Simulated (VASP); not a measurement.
# Rh (Im-3m) in VASP: a series of runs

Aim: see how the results for Rh move with the level of theory and the settings. Levels: PBEsol, PBE. Tasks: single point.

Everything below comes from runs of VASP 6.6.1. Logs are shortened: lines on timing, memory, paths and dates and some standing lists are left out, and cuts for length are marked.

### Step 1. The cell of the first run

The structure is cubic, space group Im-3m (No. 229). The conventional cell has a = 3.070 Å, b = 3.070 Å, c = 3.070 Å, α = 90.00°, β = 90.00°, γ = 90.00°. Rh (site symmetry m-3m) has 14 Rh at 2.66 to 3.07 Å within 3.5 Å.

### Step 2. Single point, PBEsol

File INCAR:

```
PREC     = Accurate       # precision mode
ENCUT    = 520            # plane-wave cutoff, eV
EDIFF    = 1E-7           # SCF threshold, eV
ISMEAR   = -1             # smearing method
SIGMA    = 0.05           # smearing width, eV
LREAL    = False          # projectors in reciprocal space
LASPH    = True           # aspherical terms in the spheres
NELM     = 60             # most SCF steps
ALGO     = Normal         # electronic algorithm
ISIF     = 2              # what is computed and relaxed
LWAVE    = False          # write WAVECAR
LCHARG   = True           # write CHGCAR
GGA      = PS             # functional
LELF     = True           # ELF
LVHAR    = True         
NBANDS   = 14             # bands
```

File KPOINTS:

```
Automatic mesh
0
Gamma
  16 16 16
```

File POSCAR:

```
Rh
1.0
   -1.5352276116      1.5352276116      1.5352276116
    1.5352276116     -1.5352276116      1.5352276116
    1.5352276116      1.5352276116     -1.5352276116
Rh
1
Direct
    0.0000000000      0.0000000000      0.0000000000
```

Potentials or basis: VASP PAW PBE potentials, release 64 (Rh_pv).

The run is started by

```
$ cat potpaw_PBE.64/Rh_pv/POTCAR > POTCAR
$ mpirun -np 1 vasp_std > vasp.out
```

OUTCAR:

```text
PREC = Accurate
   ENCUT = 520
   EDIFF = 1E-7
   ISMEAR = -1
   LREAL = False
   LASPH = True
   NELM = 60
   ISIF = 2
   GGA = PS

 ion  position               nearest neighbor table
   1  0.000  0.000  0.000-

  LATTYP: Found a body centered cubic cell.
 ALAT       =     3.0704552232

  Lattice vectors:

 A1 = (  -1.5352276116,   1.5352276116,   1.5352276116)
 A2 = (   1.5352276116,  -1.5352276116,   1.5352276116)
 A3 = (   1.5352276116,   1.5352276116,  -1.5352276116)

Analysis of symmetry for initial positions (statically):
=====================================================================
 Subroutine PRICEL returns:
 Original cell was already a primitive cell.

 Routine SETGRP: Setting up the symmetry group for a
 body centered cubic supercell.

 Subroutine GETGRP returns: Found 48 space group operations
 (whereof 48 operations were pure point group operations)
 out of a pool of 48 trial point group operations.

The static configuration has the point symmetry O_h .

Analysis of symmetry for dynamics (positions and initial velocities):
=====================================================================
 Subroutine PRICEL returns:
 Original cell was already a primitive cell.

 Routine SETGRP: Setting up the symmetry group for a
 body centered cubic supercell.

 Subroutine GETGRP returns: Found 48 space group operations
 (whereof 48 operations were pure point group operations)
 out of a pool of 48 trial point group operations.

The dynamic configuration has the point symmetry O_h .

 Subroutine INISYM returns: Found 48 space group operations
 (whereof 48 operations are pure point group operations),
 and found     1 'primitive' translations

----------------------------------------------------------------------------------------

                                     Primitive cell

  volume of cell :      14.4737

  direct lattice vectors                    reciprocal lattice vectors
    -1.535227612  1.535227612  1.535227612     0.000000000  0.325684606  0.325684606
     1.535227612 -1.535227612  1.535227612     0.325684606  0.000000000  0.325684606
     1.535227612  1.535227612 -1.535227612     0.325684606  0.325684606  0.000000000

  length of vectors
     2.659092224  2.659092224  2.659092224     0.460587587  0.460587587  0.460587587

  position of ions in fractional coordinates (direct lattice)
     0.000000000  0.000000000  0.000000000

  ion indices of the primitive-cell ions
   primitive index   ion index
                 1           1

----------------------------------------------------------------------------------------

 KPOINTS: Automatic mesh

Automatic generation of k-mesh.
 Grid dimensions read from file:
 generate k-points for:   16   16   16

 Generating k-lattice:

  Cartesian coordinates                     Fractional coordinates (reciprocal lattice)
     0.000000000  0.020355288  0.020355288     0.062500000  0.000000000  0.000000000
     0.020355288  0.000000000  0.020355288     0.000000000  0.062500000  0.000000000
     0.020355288  0.020355288  0.000000000     0.000000000  0.000000000  0.062500000

  Length of vectors
     0.028786724  0.028786724  0.028786724

  Shift w.r.t. Gamma in fractional coordinates (k-lattice)
     0.000000000  0.000000000  0.000000000

 Subroutine IBZKPT returns following result:
 ===========================================

 Found    145 irreducible k-points:

 Following reciprocal coordinates:
            Coordinates               Weight
  0.000000  0.000000  0.000000      1.000000
  0.062500  0.000000  0.000000     12.000000
  0.125000  0.000000  0.000000     12.000000
  0.187500  0.000000  0.000000     12.000000
  0.250000  0.000000  0.000000     12.000000
  0.312500  0.000000  0.000000     12.000000
[... 16 lines left out ...]
  0.187500  0.187500  0.000000     24.000000
  0.250000  0.187500 -0.000000     48.000000
 [... further k-points ...]
   k-points           NKPTS =    145   k-points in BZ     NKDIM =    145   number of bands    NBANDS=     14
   number of dos      NEDOS =    301   number of ions     NIONS =      1
   total plane-waves  NPLWV =   8000
   dimension x,y,z NGX =    20 NGY =   20 NGZ =   20
   dimension x,y,z NGXF=    40 NGYF=   40 NGZF=   40
   ions per type =               1
   NGX,Y,Z   is equivalent  to a cutoff of  12.50, 12.50, 12.50 a.u.
   NGXF,Y,Z  is equivalent  to a cutoff of  25.01, 25.01, 25.01 a.u.
 SYSTEM =  unknown system
   PREC   = accura    normal or accurate (medium, high low for compatibility)
   ISTART =      0    job   : 0-new  1-cont  2-samecut
   ICHARG =      2    charge: 1-file 2-atom 10-const
   ISPIN  =      1    spin polarized calculation?
   LNONCOLLINEAR =      F non collinear calculations
   LSORBIT =      F    spin-orbit coupling
   LASPH  =      T    aspherical Exc in radial PAW
   ENCUT  =  520.0 eV  38.22 Ry    6.18 a.u.   4.94  4.94  4.94*2*pi/ulx,y,z
   NELM   =     60;   NELMIN=  2; NELMDL= -5     # of ELM steps
   EDIFF  = 0.1E-06   stopping-criterion for ELM
   LREAL  =      F    real-space projection
   EDIFFG = 0.1E-05   stopping-criterion for IOM
   NSW    =      0    number of steps for IOM
   IBRION =     -1    ionic relax: 0-MD 1-quasi-New 2-CG
   NFREE  =      0    steps in history (QN), initial steepest desc. (CG)
   ISIF   =      2    stress and relaxation
   ISYM   =      2    0-nonsym 1-usesym 2-fastsym
   POTIM  = 0.5000    time-step for ionic-motion
   TEBEG  =    0.0;   TEEND  =   0.0 temperature during run
   PSTRESS=    0.0 pullay stress
   NELECT =      15.0000    total number of electrons
   NUPDOWN=      -1.0000    fix difference up-down
   EMIN   =  10.00;   EMAX   =-10.00  energy-range for DOS
   EFERMI =   0.00;   METHOD = LEGACY
   ISMEAR =    -1;   SIGMA  =   0.05  broadening in eV -4-tet -1-fermi 0-gaus
   EFERMI_NEDOS =   21; number of points for ismear=-14 and -15
   IALGO  =     38    algorithm
   IMIX   =      4    mixing-type and parameters
     AMIX     =   0.40;   BMIX     =  1.00
     AMIX_MAG =   1.60;   BMIX_MAG =  1.00
  volume/ion in A,a.u.               =      14.47        97.67
  Fermi-wavevector in a.u.,A,eV,Ry     =   1.656707  3.130723 37.343631  2.744679
  Thomas-Fermi vector in A             =   2.744586
   LORBIT       =      0    0 simple, 1 ext, 2 COOP (PROOUT), +10 PAW based schemes
   GGA     = PS    functional components
   LHFCALC =     F    Hartree Fock is set to
   AEXX    =    0.0000 exact exchange contribution
   IVDW    =     0    specifies the selected vdW correction
   LEPSILON=     F    determine dielectric tensor
   LRPA    =     F    only Hartree local field effects (RPA)
 non-spin polarized calculation
  energy-cutoff  :      520.00
  volume of cell :       14.47
 maximum number of plane-waves:       402
   NGX =  9   NGY =  9   NGZ =  9

 number of electron      15.0000005 magnetization

 Free energy of the ion-electron system (eV)
  ---------------------------------------------------
  ext. energy  EPLUGINS =         0.00000000
  ---------------------------------------------------
  free energy    TOTEN  =        -7.73894601 eV

  energy without entropy =       -7.71505699  energy(sigma->0) =       -7.72700150

 E-fermi :  10.6673     XC(G=0): -13.8733

 val. band max:       10.6654134364   @ k =   0.2500   0.2500   0.0625
 cond. band min:      10.6755304978   @ k =   0.3750   0.1250   0.0625
 fundamental gap:      0.0101170614
 Fermi energy:        10.6673467290

 k-point     1 :       0.0000    0.0000    0.0000
  band No.  band energies     occupation
      1     -35.2588      2.00000
      2     -35.2588      2.00000
      3     -35.2588      2.00000
      4       3.1658      2.00000
      5       7.9092      2.00000
      6       7.9092      2.00000
      7       7.9092      2.00000
      8      10.2605      1.99941
      9      10.2605      1.99941
     10      29.0423      0.00000
     11      29.0423      0.00000
     12      29.0423      0.00000
     13      31.6403      0.00000
     14      38.6682      0.00000

 k-point     2 :       0.0625    0.0000    0.0000
  band No.  band energies     occupation
      1     -35.2836      2.00000
      2     -35.2671      2.00000
      3     -35.2588      2.00000
      4       3.3248      2.00000
      5       7.8460      2.00000
      6       7.9083      2.00000
      7       8.0341      2.00000
      8      10.1817      1.99988
      9      10.2648      1.99936
     10      29.0928      0.00000
     11      29.1010      0.00000
     12      29.2658      0.00000
     13      31.6400      0.00000
     14      37.3320      0.00000

 k-point     3 :       0.1250    0.0000    0.0000
  band No.  band energies     occupation
      1     -35.3539      2.00000
      2     -35.2905      2.00000
      3     -35.2587      2.00000
      4       3.7773      2.00000
      5       7.6705      2.00000
      6       7.8976      2.00000
      7       8.4006      2.00000
      8      10.0064      2.00000
      9      10.2804      1.99913
     10      29.0252      0.00000
     11      29.1392      0.00000
     12      29.9120      0.00000
     13      31.6388      0.00000
     14      35.7943      0.00000

 k-point     4 :       0.1875    0.0000    0.0000
  band No.  band energies     occupation
      1     -35.4580      2.00000
      2     -35.3255      2.00000
      3     -35.2586      2.00000
      4       4.4294      2.00000
      5       7.4188      2.00000
      6       7.8974      2.00000
      7       8.9826      2.00000
      8       9.8704      2.00000
      9      10.3128      1.99834
     10      28.2833      0.00000
     11      28.7883      0.00000
     12      30.9102      0.00000
     13      31.6376      0.00000
     14      35.2241      0.00000

 k-point     5 :       0.2500    0.0000    0.0000
  band No.  band energies     occupation
      1     -35.5793      2.00000
      2     -35.3664      2.00000
      3     -35.2585      2.00000
      4       5.0457      2.00000
      5       7.1372      2.00000
      6       8.0987      2.00000
      7       9.7316      2.00000
      8       9.8658      2.00000
      9      10.3656      1.99522
     10      26.6169      0.00000
     11      27.9157      0.00000
[... 276 lines left out ...]
 k-point    22 :       0.4375    0.1250   -0.0000
  band No.  band energies     occupation
      1     -35.8580      2.00000
      2     -35.5009      2.00000
      3     -35.2924      2.00000
      4       5.4470      2.00000
      5       6.5867      2.00000
      6       9.5301      2.00000
      7      10.1307      1.99996
      8      11.1579      0.00011
      9      14.3847      0.00000
     10      19.5234      0.00000
     11      24.8762      0.00000
     12      27.6370      0.00000
     13      31.6428      0.00000
     14      35.3481      0.00000

 k-point    23 :       0.1875    0.1875    0.0000
  band No.  band energies     occupation
      1     -35.6880      2.00000
      2     -35.4118      2.00000
      3     -35.3034      2.00000
      4       5.8801      2.00000
      5       7.1371      2.00000
      6       7.4989      2.00000
      7       9.7101      2.00000
      8      10.5919      1.63762
      9      11.5921      0.00000
     10      25.4771      0.00000
     11      25.9875      0.00000
     12      30.0679      0.00000
     13      31.6499      0.00000
     14      32.0630      0.00000

 k-point    24 :       0.2500    0.1875   -0.0000
  band No.  band energies     occupation
      1     -35.7521      2.00000
      2     -35.4650      2.00000
      3     -35.3115      2.00000
      4       5.9916      2.00000
      5       6.9353      2.00000
      6       7.9321      2.00000
      7       9.8428      2.00000
      8      10.6963      0.71868
      9      12.9013      0.00000
     10      23.4324      0.00000
     11      24.9453      0.00000
     12      28.9586      0.00000
     13      31.6459      0.00000
     14      32.8234      0.00000

 [... further k-points ...]

------------------------ aborting loop because EDIFF is reached ----------------------------------------

  FORCE on cell =-STRESS in cart. coord.  units (eV):
  Direction    XX          YY          ZZ          XY          YZ          ZX
  --------------------------------------------------------------------------------------
  -------------------------------------------------------------------------------------
  Total       -0.8982491     -0.8982491     -0.8982491      0.0000000     -0.0000000     -0.0000000
  in kB      -99.4326603    -99.4326603    -99.4326603      0.0000000     -0.0000000     -0.0000000
  external PRESSURE =     -99.4326603 kB  Pullay stress =       0.0000000 kB

 VOLUME and BASIS-vectors are now :
 -----------------------------------------------------------------------------
  energy-cutoff  :      520.00
  volume of cell :       14.47
      direct lattice vectors                 reciprocal lattice vectors
    -1.535227612  1.535227612  1.535227612     0.000000000  0.325684606  0.325684606
     1.535227612 -1.535227612  1.535227612     0.325684606  0.000000000  0.325684606
     1.535227612  1.535227612 -1.535227612     0.325684606  0.325684606  0.000000000

 POSITION                                       TOTAL-FORCE (eV/Angst)
 -----------------------------------------------------------------------------------
      0.00000      0.00000      0.00000         0.000000     -0.000000      0.000000
 -----------------------------------------------------------------------------------
    total drift:                                0.000000     -0.000000      0.000000

  FREE ENERGIE OF THE ION-ELECTRON SYSTEM (eV)
  ---------------------------------------------------
  free  energy   TOTEN  =        -7.7389460092 eV

  energy  without entropy=       -7.7150569944  energy(sigma->0) =       -7.72700150
```

It took 9 s on 1 thread of Intel Xeon 6975P-C (Granite Rapids), shared host; peak memory 0.14 GiB.

Results:

* Free energy: -7.7389 eV
* Pressure: -9.9 GPa

Caveat: the PAW data sets were made with another functional, which shifts forces and pressure a little.

### Step 3. Single point, PBE, non-collinear spin, zero start, spin-orbit coupling

File INCAR:

```
SYSTEM = Rh
PREC = Accurate
ENCUT = 520
EDIFF = 1E-6
ISMEAR = -1
SIGMA = 0.05
LREAL = .FALSE.
LASPH = .TRUE.
NELM = 150
ALGO = Normal
ISIF = 2
LWAVE = .FALSE.
LCHARG = .TRUE.
LNONCOLLINEAR = .TRUE.
MAGMOM = 0 0 0
LORBIT = 11
LSORBIT = .TRUE.
GGA_COMPAT = .FALSE.
LORBMOM = .TRUE.
LMAXMIX = 4
GGA = PE
LVHAR = .TRUE.
NBANDS = 26
```

File KPOINTS:

```
regular mesh
0
G
  16 16 16
  0 0 0
```

POSCAR is that of step 2.

Potentials or basis: VASP PAW PBE potentials, release 64 (Rh_pv).

The run is started by

```
$ cat potpaw_PBE.64/Rh_pv/POTCAR > POTCAR
$ mpirun -np 1 vasp_ncl > vasp.out
```

Run time: 37 s. Hardware: 1 thread of Intel Xeon 6975P-C (Granite Rapids), shared host; peak memory 0.21 GiB.

The run converged. Its results:

- Free energy: -7.0752 eV
- Pressure: 0.4 GPa
- Net moment: 0.00 μB per cell
- Valence electrons inside the program's atomic spheres: Rh 13.73

Moments on the atoms (μB; x, y, z):
```
Rh  0.00 0.00 0.00
```
